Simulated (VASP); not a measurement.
# PtSe2: relaxation of the atoms with PBE

The system is PtSe2.

```xyz
3
Lattice="3.6390 0.0000 0.0000 -1.8195 3.1515 0.0000 0.0000 0.0000 6.3063" Properties=species:S:1:pos:R:3 pbc="T T T"
Pt    0.0000    0.0000    0.0000
Se    1.8195    1.0505    4.9723
Se    0.0000    2.1010    1.3340
```

This cell differs from its parent crystal: equal strain along all axes, cell held: -3.0 %.

```yaml
Program: VASP 6.6.1
Task: relaxation of the atoms
Functional: PBE
Potentials_or_basis: VASP PAW PBE potentials, release 64 (Pt, Se)
Cutoff: 520 eV
k_mesh: 12 × 12 × 4
Occupations: gaussian, width 0.02 eV
Spin: no spin polarisation
Dipole_correction: no
Further_INCAR_settings: ALGO = Normal; EDIFF = 1e-06; IBRION = 2; EDIFFG = -0.008; NSW = 60
```

The energy gained by relaxing is 5.1 meV/atom, the ionic steps are 3 and the pressure after relaxing is 3.4 GPa. The largest force after relaxing is 0.007 eV/Å and the band gap on the k mesh is 0.90 eV (least direct gap 1.07 eV).

Forces in eV/Å, atoms in the order of the input:
```
Pt   0.000  0.000  0.000
Se   0.000  0.000  0.007
Se   0.000  0.000 -0.007
```

Stress tensor (GPa, compression positive):
```
4.88 0.00 0.00
0.00 4.88 0.00
0.00 0.00 0.32
```

Step by step:
```csv
step,energy change (eV),largest force (eV/Å),pressure (GPa)
1,0.0000,0.4385,5.62
2,-0.0129,0.1738,4.28
3,-0.0153,0.0068,3.36
```

Final structure:
```
CELL_PARAMETERS angstrom
3.63901 0.00000 0.00000
-1.81951 3.15148 0.00000
0.00000 0.00000 6.30629
ATOMIC_POSITIONS crystal
Pt 0.00000 0.00000 0.00000
Se 0.66667 0.33333 0.78274
Se 0.33333 0.66667 0.21726
```

Levels at points of the mesh, in eV from the valence-band top:
| k point | band 8 | band 9 | band 10 | band 11 | band 12 | band 13 | band 14 | band 15 |
| --- | --- | --- | --- | --- | --- | --- | --- | --- |
| (0.00, 0.00, 0.00) | -1.89 | -0.17 | -0.06 | -0.06 | 2.74 | 2.74 | 4.51 | 5.35 |
| (0.50, 0.00, 0.00) | -2.46 | -2.21 | -2.06 | -1.90 | 1.95 | 2.62 | 4.88 | 6.07 |
| (0.00, 0.00, 0.50) | -1.77 | -1.40 | -0.11 | -0.11 | 2.86 | 2.86 | 5.49 | 6.41 |
| (0.50, 0.00, 0.50) | -2.46 | -2.11 | -1.80 | -1.48 | 2.35 | 2.42 | 4.30 | 5.56 |

Wall time 63 s on 1 thread of Intel(R) Xeon(R) 6975P-C (Granite Rapids) (shared host), peak memory 0.24 GiB.

Caveat: the cell differs from its parent crystal (equal strain along all axes, cell held: -3.0 %); spin-orbit coupling is left out, which moves the levels of the heavy elements; this functional lacks dispersion, which binds layers or chains, so the pressure and a relaxed spacing across them are unreliable. A k mesh can miss the band edges.
